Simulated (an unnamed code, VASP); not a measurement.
## Two plane-wave programs on BAs

```xyz
2
Lattice="0.0000 2.3423 2.3782 2.3423 0.0000 2.3782 2.3423 2.3423 0.0000" Properties=species:S:1:pos:R:3 pbc="T T T"
B     0.0000    0.0000    0.0000
As    1.1712    1.1712    1.1891
```

Change from the starting cell: strained cell.

Alike in both runs: functional LDA; k mesh 8 × 8 × 8; occupations gaussian, width 0.02 eV; no spin polarisation.

The unnamed code relaxed the structure, and its values are those at the end. VASP's run is a single point on that final structure, the one shown.

```csv
,VASP,unnamed code
version,VASP 6.6.1,unnamed code
potentials or method,"VASP PAW LDA potentials, release 64 (B, As)","scalar-relativistic, plane waves, PAW"
plane-wave cutoff (eV),500,420
valence electrons in the cell,8,18
```

VASP gave:

- gap on the k mesh at the Fermi level (eV): 0.98
- least direct gap on the mesh (eV): 3.22
- pressure (GPa): 3.3

Problem. Which values does the unnamed code return?

Solution. gap on the k mesh at the Fermi level (eV): 0.99; least direct gap on the mesh (eV): 3.23; pressure (GPa): 2.2.

The unnamed code warns that its potentials were made for another functional, while VASP's fit it. LDA's correlation is that of Perdew and Zunger in VASP and of Perdew and Wang (1992) in the unnamed code. VASP's potentials hold 8 valence electrons a cell and the unnamed code's 18, so a difference there can come from the potentials and not from the codes. The unnamed code's warnings: stress scf threshold loose.

Run times:

|  | unnamed code | VASP |
| --- | --- | --- |
| wall time | 3.4 s | not given |
| run on | 3 threads | 1 core |
| processor | Intel Xeon at 2.6 GHz (Ice Lake) | AMD EPYC 7R13 |
| launch command | `dft run input.yaml --threads 3 --pin off --max-ram 6144MiB --backend cpu --events-out ev --progress --plain --runs-dir out` | `mpirun -np 1 vasp_std > vasp.out` |

Each run was timed once on a shared host, so it is rough. The unnamed code's time covers its whole relaxation. The unnamed code was a development build.
